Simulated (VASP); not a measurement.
# Ge2As3 (P6/mmm) in VASP: relaxation of cell and atoms with PBE

Aim: the relaxation of cell and atoms of Ge2As3 with PBE.

All numbers are computed with VASP 6.6.1; they aren't measurements. Logs are shortened: lines on timing, memory, paths and dates and some standing lists are left out, and cuts for length are marked.

### 1 The cell of the first run

It takes space group P6/mmm (No. 191, hexagonal). Conventional cell: a = 4.567 Å, b = 4.567 Å, c = 8.082 Å, α = 90.00°, β = 90.00°, γ = 120.00°. Within 3.2 Å of Ge (site symmetry 6mm) lie 7 As at 2.37 to 3.12 Å. Within 3.5 Å of As (site symmetry -6m2) lie 3 As at 2.64 Å and 6 Ge at 3.12 Å. Within 3.1 Å of As (site symmetry 6/mmm) lie 2 Ge at 2.37 Å.

The cell was generated, and may not be a known phase.

### 2 Relaxation of cell and atoms, PBE

INCAR reads:

```
PREC = Accurate
ENCUT = 600
EDIFF = 1E-6
ISMEAR = 0
SIGMA = 0.1
LREAL = F
LASPH = T
NELM = 60
ALGO = Normal
ISIF = 3
LWAVE = F
LCHARG = F
GGA = PE
IBRION = 2
NSW = 100
EDIFFG = -0.01
```

KPOINTS reads:

```
regular mesh
0
Gamma
  12 12 6
```

POSCAR reads:

```
Ge2As3
1.0
    4.5666451923      0.0000000000      0.0000000000
   -2.2833225961      3.9548307466      0.0000000000
    0.0000000000      0.0000000000      8.0822037007
Ge As
2 3
Direct
    0.0000000000      0.0000000000      0.2071205615
    0.0000000000      0.0000000000      0.7928794385
    0.3333333333      0.6666666667      0.0000000000
    0.6666666667      0.3333333333      0.0000000000
    0.0000000000      0.0000000000      0.5000000000
```

Potentials or basis: VASP PAW PBE potentials, release 64 (Ge_d, As).

Run with:

```sh
> cat potpaw_PBE.64/Ge_d/POTCAR potpaw_PBE.64/As/POTCAR > POTCAR
> mpirun -np 1 vasp_std > vasp.out
```

OUTCAR:

```text
PREC = Accurate
   ENCUT = 600
   EDIFF = 1E-6
   ISMEAR = 0
   LREAL = F
   LASPH = T
   NELM = 60
   ISIF = 3
   GGA = PE
   IBRION = 2
   NSW = 100
   EDIFFG = -0.01

 ion  position               nearest neighbor table
   1  0.000  0.000  0.207-   5 2.37
   2  0.000  0.000  0.793-   5 2.37
   3  0.333  0.667  0.000-   4 2.64   4 2.64   4 2.64
   4  0.667  0.333  0.000-   3 2.64   3 2.64   3 2.64
   5  0.000  0.000  0.500-   1 2.37   2 2.37

  LATTYP: Found a hexagonal cell.
 ALAT       =     4.5666451923
 C/A-ratio  =     1.7698339504

  Lattice vectors:

 A1 = (   4.5666451923,   0.0000000000,   0.0000000000)
 A2 = (  -2.2833225961,   3.9548307466,   0.0000000000)
 A3 = (   0.0000000000,   0.0000000000,   8.0822037007)

Analysis of symmetry for initial positions (statically):
=====================================================================
 Subroutine PRICEL returns:
 Original cell was already a primitive cell.

 Routine SETGRP: Setting up the symmetry group for a
 hexagonal supercell.

 Subroutine GETGRP returns: Found 24 space group operations
 (whereof 24 operations were pure point group operations)
 out of a pool of 24 trial point group operations.

The static configuration has the point symmetry D_6h.

Analysis of symmetry for dynamics (positions and initial velocities):
=====================================================================
 Subroutine PRICEL returns:
 Original cell was already a primitive cell.

 Routine SETGRP: Setting up the symmetry group for a
 hexagonal supercell.

 Subroutine GETGRP returns: Found 24 space group operations
 (whereof 24 operations were pure point group operations)
 out of a pool of 24 trial point group operations.

The dynamic configuration has the point symmetry D_6h.

 Subroutine INISYM returns: Found 24 space group operations
 (whereof 24 operations are pure point group operations),
 and found     1 'primitive' translations

----------------------------------------------------------------------------------------

                                     Primitive cell

  volume of cell :     145.9671

  direct lattice vectors                    reciprocal lattice vectors
     4.566645192  0.000000000  0.000000000     0.218979132  0.126427661  0.000000000
    -2.283322596  3.954830747  0.000000000     0.000000000  0.252855322  0.000000000
[... 91 lines left out ...]
   EDIFF  = 0.1E-05   stopping-criterion for ELM
   LREAL  =      F    real-space projection
   EDIFFG = -.1E-01   stopping-criterion for IOM
   NSW    =    100    number of steps for IOM
   IBRION =      2    ionic relax: 0-MD 1-quasi-New 2-CG
   NFREE  =      1    steps in history (QN), initial steepest desc. (CG)
   ISIF   =      3    stress and relaxation
   ISYM   =      2    0-nonsym 1-usesym 2-fastsym
   POTIM  = 0.5000    time-step for ionic-motion
   TEBEG  =    0.0;   TEEND  =   0.0 temperature during run
   PSTRESS=    0.0 pullay stress
   NELECT =      43.0000    total number of electrons
   NUPDOWN=      -1.0000    fix difference up-down
   EMIN   =  10.00;   EMAX   =-10.00  energy-range for DOS
   EFERMI =   0.00;   METHOD = LEGACY
   ISMEAR =     0;   SIGMA  =   0.10  broadening in eV -4-tet -1-fermi 0-gaus
   EFERMI_NEDOS =   21; number of points for ismear=-14 and -15
   IALGO  =     38    algorithm
   IMIX   =      4    mixing-type and parameters
     AMIX     =   0.40;   BMIX     =  1.00
     AMIX_MAG =   1.60;   BMIX_MAG =  1.00
  volume/ion in A,a.u.               =      29.19       197.01
  Fermi-wavevector in a.u.,A,eV,Ry     =   1.089296  2.058471 16.144214  1.186566
  Thomas-Fermi vector in A             =   2.225496
   LORBIT       =      0    0 simple, 1 ext, 2 COOP (PROOUT), +10 PAW based schemes
   GGA     = PE    functional components
   LHFCALC =     F    Hartree Fock is set to
   AEXX    =    0.0000 exact exchange contribution
   IVDW    =     0    specifies the selected vdW correction
   LEPSILON=     F    determine dielectric tensor
   LRPA    =     F    only Hartree local field effects (RPA)
 conjugate gradient relaxation of ions
 non-spin polarized calculation
 Gauss-broadening in eV      SIGMA  =   0.10
  energy-cutoff  :      600.00
  volume of cell :      145.97
 maximum number of plane-waves:      4896
   NGX = 19   NGY = 19   NGZ = 33

--------------------------------------- Ionic step        1  -------------------------------------------

 number of electron      43.0000007 magnetization

 Free energy of the ion-electron system (eV)
  ---------------------------------------------------
  ext. energy  EPLUGINS =         0.00000000
  ---------------------------------------------------
  free energy    TOTEN  =       -19.71425380 eV

  energy without entropy =      -19.70066547  energy(sigma->0) =      -19.70745963

------------------------ aborting loop because EDIFF is reached ----------------------------------------

  FORCE on cell =-STRESS in cart. coord.  units (eV):
  Direction    XX          YY          ZZ          XY          YZ          ZX
  --------------------------------------------------------------------------------------
  -------------------------------------------------------------------------------------
  Total       -0.0524897     -0.0524897     -1.0504537     -0.0000000     -0.0000000     -0.0000000
  in kB       -0.5761419     -0.5761419    -11.5300858     -0.0000000     -0.0000000     -0.0000000
  external PRESSURE =      -4.2274565 kB  Pullay stress =       0.0000000 kB
[... 260 lines left out ...]
--------------------------------------- Ionic step        8  -------------------------------------------

 number of electron      42.9999995 magnetization

 Free energy of the ion-electron system (eV)
  ---------------------------------------------------
  ext. energy  EPLUGINS =         0.00000000
  ---------------------------------------------------
  free energy    TOTEN  =       -19.73422983 eV

  energy without entropy =      -19.71790800  energy(sigma->0) =      -19.72606891

 E-fermi :   2.4304     XC(G=0):  -8.6260

 val. band max:        2.4276504983   @ k =   0.3333   0.0000   0.3333
 cond. band min:       2.4518223580   @ k =   0.2500   0.2500   0.5000
 fundamental gap:      0.0241718597
 Fermi energy:         2.4303841083

 k-point     1 :       0.0000    0.0000    0.0000
  band No.  band energies     occupation
      1     -22.2872      2.00000
      2     -22.2718      2.00000
      3     -22.2718      2.00000
      4     -22.2704      2.00000
      5     -22.2704      2.00000
      6     -22.2583      2.00000
[... 661 lines left out ...]
     24       3.9520      0.00000
     25       4.1998      0.00000

 [... further k-points ...]
[... 5 lines left out ...]
  --------------------------------------------------------------------------------------
  -------------------------------------------------------------------------------------
  Total        0.0016762      0.0016762      0.0112979      0.0000000      0.0000000      0.0000000
  in kB        0.0187111      0.0187111      0.1261205      0.0000000      0.0000000      0.0000000
  external PRESSURE =       0.0545142 kB  Pullay stress =       0.0000000 kB
[... 20 lines left out ...]
  FREE ENERGIE OF THE ION-ELECTRON SYSTEM (eV)
  ---------------------------------------------------
  free  energy   TOTEN  =       -19.7342298274 eV

  energy  without entropy=      -19.7179079961  energy(sigma->0) =      -19.72606891

 reached required accuracy - stopping structural energy minimisation
```

OSZICAR:

```text
N       E                     dE             d eps       ncg     rms          rms(c)
DAV:   1     0.353520586453E+03    0.35352E+03   -0.22141E+04  4363   0.315E+03
DAV:   2     0.355598684303E+02   -0.31796E+03   -0.31423E+03  4024   0.693E+02
DAV:   3    -0.173733472295E+02   -0.52933E+02   -0.52149E+02  4760   0.184E+02
DAV:   4    -0.199852851255E+02   -0.26119E+01   -0.25962E+01  4485   0.442E+01
[... 69 lines left out ...]
DAV:   3    -0.197345037592E+02    0.66161E-03   -0.21206E-03  4822   0.304E-01    0.914E-02
DAV:   4    -0.197342382607E+02    0.26550E-03   -0.57168E-04  5067   0.200E-01    0.255E-02
DAV:   5    -0.197342296615E+02    0.85992E-05   -0.92232E-05  4610   0.108E-01    0.116E-02
DAV:   6    -0.197342297226E+02   -0.61129E-07   -0.10100E-05  4794   0.222E-02    0.471E-03
DAV:   7    -0.197342298274E+02   -0.10480E-06   -0.15220E-06  1989   0.759E-03
   8 F= -.19734230E+02 E0= -.19726069E+02  d E =-.276214E-03
```

CONTCAR:

```text
Ge2As3
   1.00000000000000
     4.5869619157308028    0.0000000000002568   -0.0000000000000000
    -2.2934809578149569    3.9724255452125838   -0.0000000000000000
    -0.0000000000000000   -0.0000000000000000    7.8766802596414820
  Ge              As
     2     3
Direct
     1.0000000000000000    0.0000000000000000    0.1998137197270321
     0.0000000000000000    0.0000000000000000    0.8001862802729680
     0.3333333332999970    0.6666666667000030    0.0000000000000000
     0.6666666667000030    0.3333333332999970    1.0000000000000000
     1.0000000000000000    0.0000000000000000    0.5000000000000000

  0.00000000E+00  0.00000000E+00  0.00000000E+00
  0.00000000E+00  0.00000000E+00  0.00000000E+00
  0.00000000E+00  0.00000000E+00  0.00000000E+00
  0.00000000E+00  0.00000000E+00  0.00000000E+00
  0.00000000E+00  0.00000000E+00  0.00000000E+00
```

Wall time 45 min (1 thread of Intel Xeon 8259CL, shared host); peak memory 0.52 GiB.

Results:

* Free energy: -19.7342 eV
* Relaxed volume: 28.70 Å³/atom
* Relaxed cell: a = 4.587 Å, b = 4.587 Å, c = 7.877 Å, α = 90.00°, β = 90.00°, γ = 120.00°
* Space group after relaxing (to 0.1 Å): P6/mmm (No. 191)
* Energy gained by relaxing: 4.0 meV/atom
* Ionic steps: 8
* Pressure after relaxing: 0.0 GPa
* Band gap on the k mesh: zero (an odd number of electrons rules out a gap without spin polarisation)

Step by step:
| step | energy change (eV) | largest force (eV/Å) | pressure (GPa) | volume (Å³) |
| --- | --- | --- | --- | --- |
| 1 | 0.0000 | 0.1086 | -0.42 | 145.97 |
| 2 | -0.0074 | 0.2152 | 0.04 | 144.34 |
| 3 | -0.0078 | 0.2565 | 0.25 | 143.76 |
| 4 | -0.0140 | 0.1842 | 0.22 | 143.56 |
| 5 | -0.0195 | 0.0552 | 0.14 | 143.18 |
| 6 | -0.0197 | 0.0271 | 0.16 | 143.10 |
| 7 | -0.0197 | 0.0207 | -0.12 | 143.94 |
| 8 | -0.0200 | 0.0017 | 0.01 | 143.52 |

Final structure:
```xyz
5
Lattice="4.5870 0.0000 0.0000 -2.2935 3.9724 0.0000 0.0000 0.0000 7.8767" Properties=species:S:1:pos:R:3 pbc="T T T"
Ge    4.5870    0.0000    1.5739
Ge    0.0000    0.0000    6.3028
As    0.0000    2.6483    0.0000
As    2.2935    1.3241    7.8767
As    4.5870    0.0000    3.9383
```

Levels at points of the mesh, in eV from the Fermi level:
| k point | band 17 | band 18 | band 19 | band 20 | band 21 | band 22 | band 23 | band 24 | band 25 |
| --- | --- | --- | --- | --- | --- | --- | --- | --- | --- |
| (0.00, 0.00, 0.00) | -3.62 | -3.12 | -1.98 | -1.98 | 0.56 | 0.56 | 0.81 | 1.08 | 1.21 |
| (0.50, 0.00, 0.00) | -3.53 | -1.70 | -1.69 | -0.84 | -0.30 | 0.21 | 0.48 | 2.08 | 2.76 |
| (0.00, 0.00, 0.50) | -3.62 | -2.54 | -1.83 | -1.83 | -0.74 | -0.37 | -0.37 | 1.55 | 2.81 |
| (0.50, 0.00, 0.50) | -4.11 | -3.73 | -0.84 | -0.71 | -0.36 | 0.53 | 1.31 | 2.16 | 2.22 |

Caveat: an odd number of electrons without spin polarisation forces a metal; a magnetic or distorted state may lie lower.

The gap in the log of VASP goes by the Fermi energy; the results here count the filled bands.